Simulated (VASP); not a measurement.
# PtSe2 (Cmm2) in VASP: single point with PBE

Aim: the single point of PtSe2 with PBE.

Program: VASP 6.6.1. These are calculated values, not measurements. Logs are shortened: lines on timing, memory, paths and dates and some standing lists are left out, and cuts for length are marked.

**1. The cell of the first run**

Symmetry: Cmm2, No. 35, orthorhombic system. The conventional cell has a = 5.348 Å, b = 7.590 Å, c = 3.950 Å, α = 90.00°, β = 90.00°, γ = 90.00°. Within 3.3 Å of Pt (site symmetry mm2) lie 4 Se at 2.46 Å. Within 3.3 Å of Se (site symmetry 2) lie 2 Pt at 2.46 Å and 2 Se at 2.67 Å.

**2. Single point, PBE**

POSCAR

```
PtSe2
1.0
    2.6741049325     -3.7947828260      0.0000000000
    2.6741049325      3.7947828260      0.0000000000
    0.0000000000      0.0000000000      3.9501125497
Pt Se
1 2
Direct
    0.0000000000      0.0000000000      0.5603979749
    0.0000000000      0.5000000000      0.3518137776
    0.5000000000      0.0000000000      0.3518137776
```

INCAR.step1

```
SYSTEM = PtSe2
PREC     = Accurate       ! precision mode
ENCUT    = 520            ! plane-wave cutoff, eV
EDIFF    = 1E-6           ! SCF threshold, eV
ISMEAR   = 0              ! smearing method
SIGMA    = 0.1            ! smearing width, eV
LREAL    = .False.        ! projectors in reciprocal space
LASPH    = .True.         ! aspherical terms in the spheres
NELM     = 100            ! most SCF steps
ALGO     = Normal         ! electronic algorithm
ISIF     = 2              ! what is computed and relaxed
LWAVE    = .False.        ! write WAVECAR
LCHARG   = .True.         ! write CHGCAR
LMAXMIX  = 4              ! l up to which the mixer works
GGA      = PE             ! functional
NBANDS   = 18             ! bands
```

KPOINTS.step1

```
regular mesh
0
Gamma
  10 10 12
  0 0 0
```

INCAR.step2

```
SYSTEM = PtSe2
PREC     = Accurate       ! precision mode
ENCUT    = 520            ! plane-wave cutoff, eV
EDIFF    = 1E-6           ! SCF threshold, eV
ISMEAR   = -5             ! smearing method
SIGMA    = 0.1            ! smearing width, eV
LREAL    = .False.        ! projectors in reciprocal space
LASPH    = .True.         ! aspherical terms in the spheres
NELM     = 100            ! most SCF steps
ALGO     = Normal         ! electronic algorithm
ISIF     = 2              ! what is computed and relaxed
LWAVE    = .False.        ! write WAVECAR
LCHARG   = .False.        ! write CHGCAR
LMAXMIX  = 4              ! l up to which the mixer works
GGA      = PE             ! functional
LORBIT   = 10             ! projections on sites
NBANDS   = 18             ! bands
NEDOS    = 1001           ! points of the DOS
ICHARG   = 11             ! starting density
```

KPOINTS.step2

```
regular mesh
0
Gamma
  15 15 18
  0 0 0
```

Potentials or basis: VASP PAW PBE potentials, release 64 (Pt, Se).

Launch:

```sh
cat potpaw_PBE.64/Pt/POTCAR potpaw_PBE.64/Se/POTCAR > POTCAR
cp INCAR.step1 INCAR
cp KPOINTS.step1 KPOINTS
mpirun -np 1 vasp_std > vasp.out
cp INCAR.step2 INCAR
cp KPOINTS.step2 KPOINTS
mpirun -np 1 vasp_std > vasp.out
```

OUTCAR:

```text
SYSTEM = PtSe2
   PREC = Accurate
   ENCUT = 520
   EDIFF = 1E-6
   ISMEAR = -5
   LREAL = .False.
   LASPH = .True.
   NELM = 100
   ISIF = 2
   GGA = PE
   LORBIT = 10
   ICHARG = 11

 ion  position               nearest neighbor table
   1  0.000  0.000  0.560-   2 2.46   3 2.46   2 2.46   3 2.46
   2  0.000  0.500  0.352-   1 2.46   1 2.46   3 2.67   3 2.67
   3  0.500  0.000  0.352-   1 2.46   1 2.46   2 2.67   2 2.67

  LATTYP: Found a base centered orthorhombic cell.
 ALAT       =     5.3482098650
 B/A-ratio  =     1.4190852348
 C/A-ratio  =     0.7385859286

  Lattice vectors:

 A1 = (   2.6741049325,  -3.7947828260,   0.0000000000)
 A2 = (   2.6741049325,   3.7947828260,   0.0000000000)
 A3 = (   0.0000000000,   0.0000000000,   3.9501125497)

Analysis of symmetry for initial positions (statically):
=====================================================================
 Subroutine PRICEL returns:
 Original cell was already a primitive cell.

 Routine SETGRP: Setting up the symmetry group for a
 base centered orthorhombic supercell.

 Subroutine GETGRP returns: Found  4 space group operations
 (whereof  4 operations were pure point group operations)
 out of a pool of  8 trial point group operations.

The static configuration has the point symmetry C_2v.

Analysis of symmetry for dynamics (positions and initial velocities):
=====================================================================
 Subroutine PRICEL returns:
 Original cell was already a primitive cell.

 Routine SETGRP: Setting up the symmetry group for a
 base centered orthorhombic supercell.

 Subroutine GETGRP returns: Found  4 space group operations
 (whereof  4 operations were pure point group operations)
 out of a pool of  8 trial point group operations.

The dynamic configuration has the point symmetry C_2v.

 Subroutine INISYM returns: Found  4 space group operations
 (whereof  4 operations are pure point group operations),
 and found     1 'primitive' translations

----------------------------------------------------------------------------------------

                                     Primitive cell

  volume of cell :      80.1687

  direct lattice vectors                    reciprocal lattice vectors
     2.674104933 -3.794782826  0.000000000     0.186978452 -0.131759846  0.000000000
[... 94 lines left out ...]
   IBRION =     -1    ionic relax: 0-MD 1-quasi-New 2-CG
   NFREE  =      0    steps in history (QN), initial steepest desc. (CG)
   ISIF   =      2    stress and relaxation
   ISYM   =      2    0-nonsym 1-usesym 2-fastsym
   POTIM  = 0.5000    time-step for ionic-motion
   TEBEG  =    0.0;   TEEND  =   0.0 temperature during run
   PSTRESS=    0.0 pullay stress
   NELECT =      22.0000    total number of electrons
   NUPDOWN=      -1.0000    fix difference up-down
   EMIN   =  10.00;   EMAX   =-10.00  energy-range for DOS
   EFERMI =   0.00;   METHOD = LEGACY
   ISMEAR =    -5;   SIGMA  =   0.10  broadening in eV -4-tet -1-fermi 0-gaus
   EFERMI_NEDOS =   21; number of points for ismear=-14 and -15
   IALGO  =     38    algorithm
   IMIX   =      4    mixing-type and parameters
     AMIX     =   0.40;   BMIX     =  1.00
     AMIX_MAG =   1.60;   BMIX_MAG =  1.00
  volume/ion in A,a.u.               =      26.72       180.34
  Fermi-wavevector in a.u.,A,eV,Ry     =   1.063851  2.010387 15.398786  1.131779
  Thomas-Fermi vector in A             =   2.199350
   LORBIT       =     10    0 simple, 1 ext, 2 COOP (PROOUT), +10 PAW based schemes
   GGA     = PE    functional components
   LHFCALC =     F    Hartree Fock is set to
   AEXX    =    0.0000 exact exchange contribution
   IVDW    =     0    specifies the selected vdW correction
   LEPSILON=     F    determine dielectric tensor
   LRPA    =     F    only Hartree local field effects (RPA)
 non-spin polarized calculation
 Fermi weights with tetrahedron method with Bloechl corrections
  energy-cutoff  :      520.00
  volume of cell :       80.17
 maximum number of plane-waves:      2179

 number of electron      21.9999998 magnetization

 Free energy of the ion-electron system (eV)
  ---------------------------------------------------
  ext. energy  EPLUGINS =         0.00000000
  ---------------------------------------------------
  free energy    TOTEN  =       -12.59175601 eV

  energy without entropy =      -12.59175601  energy(sigma->0) =      -12.59175601

 E-fermi :   2.9129     XC(G=0):  -9.1006

 val. band max:        2.9545117103   @ k =   0.1333   0.0000   0.4444
 cond. band min:       2.8670780189   @ k =   0.4000   0.1333   0.2222
 fundamental gap:     -0.0874336914
 Fermi energy:         2.9129208764

 k-point     1 :       0.0000    0.0000    0.0000
  band No.  band energies     occupation
      1     -11.8224      2.00000
      2      -8.7343      2.00000
      3      -3.4107      2.00000
      4      -0.9956      2.00000
      5      -0.6025      2.00000
      6      -0.2605      2.00000
[... 481 lines left out ...]
      5      -0.6283      2.00000
      6       0.1021      2.00000
[... 10 lines left out ...]
     17      11.3375      0.00000
     18      12.8512      0.00000

 [... further k-points ...]

------------------------ aborting loop because EDIFF is reached ----------------------------------------

  FORCE on cell =-STRESS in cart. coord.  units (eV):
  Direction    XX          YY          ZZ          XY          YZ          ZX
  --------------------------------------------------------------------------------------
  -------------------------------------------------------------------------------------
  Total        0.0504984     -0.0569967     -0.1352329      0.0000000      0.0000000      0.0000000
  in kB        1.0092151     -1.1390838     -2.7026396      0.0000000      0.0000000      0.0000000
  external PRESSURE =      -0.9441695 kB  Pullay stress =       0.0000000 kB

 VOLUME and BASIS-vectors are now :
 -----------------------------------------------------------------------------
  energy-cutoff  :      520.00
  volume of cell :       80.17
      direct lattice vectors                 reciprocal lattice vectors
     2.674104933 -3.794782826  0.000000000     0.186978452 -0.131759846  0.000000000
     2.674104933  3.794782826  0.000000000     0.186978452  0.131759846  0.000000000
     0.000000000  0.000000000  3.950112550     0.000000000  0.000000000  0.253157344

 POSITION                                       TOTAL-FORCE (eV/Angst)
 -----------------------------------------------------------------------------------
      0.00000      0.00000      2.21364         0.000000      0.000000     -0.050716
      1.33705      1.89739      1.38970         0.000000     -0.000000      0.025358
      1.33705     -1.89739      1.38970         0.000000      0.000000      0.025358
 -----------------------------------------------------------------------------------
    total drift:                                0.000000     -0.000000     -0.007197

  FREE ENERGIE OF THE ION-ELECTRON SYSTEM (eV)
  ---------------------------------------------------
  free  energy   TOTEN  =       -12.5917560096 eV

  energy  without entropy=      -12.5917560096  energy(sigma->0) =      -12.59175601

 total charge

# of ion       s       p       d       tot
------------------------------------------
    1        0.641   0.452   8.173   9.266
    2        1.498   2.159   0.076   3.733
    3        1.498   2.159   0.076   3.733
--------------------------------------------------
tot          3.637   4.770   8.324  16.731
```

OUTCAR.step1:

```text
SYSTEM = PtSe2
   PREC = Accurate
   ENCUT = 520
   EDIFF = 1E-6
   ISMEAR = 0
   LREAL = .False.
[... 731 lines left out ...]
      0.00000      0.00000      2.21364         0.000000      0.000000      0.025682
      1.33705      1.89739      1.38970         0.000000      0.000000     -0.012841
      1.33705     -1.89739      1.38970         0.000000      0.000000     -0.012841
 -----------------------------------------------------------------------------------
    total drift:                                0.000000     -0.000000      0.001115

  FREE ENERGIE OF THE ION-ELECTRON SYSTEM (eV)
  ---------------------------------------------------
  free  energy   TOTEN  =       -12.5950093122 eV

  energy  without entropy=      -12.5876357672  energy(sigma->0) =      -12.59132254
```

OSZICAR.step1:

```text
N       E                     dE             d eps       ncg     rms          rms(c)
DAV:   1     0.111873420849E+03    0.11187E+03   -0.96942E+03  7812   0.105E+03
DAV:   2    -0.711047088574E+01   -0.11898E+03   -0.11494E+03  9776   0.196E+02
DAV:   3    -0.129243692885E+02   -0.58139E+01   -0.57503E+01  9576   0.451E+01
DAV:   4    -0.129805529328E+02   -0.56184E-01   -0.56144E-01  9452   0.478E+00
DAV:   5    -0.129813076064E+02   -0.75467E-03   -0.75464E-03  9272   0.533E-01    0.109E+01
DAV:   6    -0.127226838326E+02    0.25862E+00   -0.19021E+00  8340   0.117E+01    0.687E+00
DAV:   7    -0.126110117701E+02    0.11167E+00   -0.42730E-01  8218   0.625E+00    0.382E+00
DAV:   8    -0.125975310212E+02    0.13481E-01   -0.76288E-02  8708   0.168E+00    0.463E-01
DAV:   9    -0.125952637873E+02    0.22672E-02   -0.55807E-03  8576   0.620E-01    0.214E-01
DAV:  10    -0.125949789057E+02    0.28488E-03   -0.21676E-03  8682   0.256E-01    0.382E-02
DAV:  11    -0.125950020295E+02   -0.23124E-04   -0.13985E-04  9240   0.839E-02    0.197E-02
DAV:  12    -0.125950068782E+02   -0.48487E-05   -0.12864E-05  8380   0.296E-02    0.124E-02
DAV:  13    -0.125950091103E+02   -0.22321E-05   -0.47684E-06  8446   0.123E-02    0.252E-03
DAV:  14    -0.125950093122E+02   -0.20183E-06   -0.55453E-07  6878   0.467E-03
   1 F= -.12595009E+02 E0= -.12591323E+02  d E =-.737354E-02
```

It took 17 min on 1 thread of Intel Xeon 8259CL, shared host; peak memory 0.92 GiB.

Results:

```yaml
Valence_electrons_inside_the_program's_atomic_spheres: Pt 9.27; Se 3.73
```

Caveat: spin-orbit coupling is left out, which moves the levels of the heavy elements.
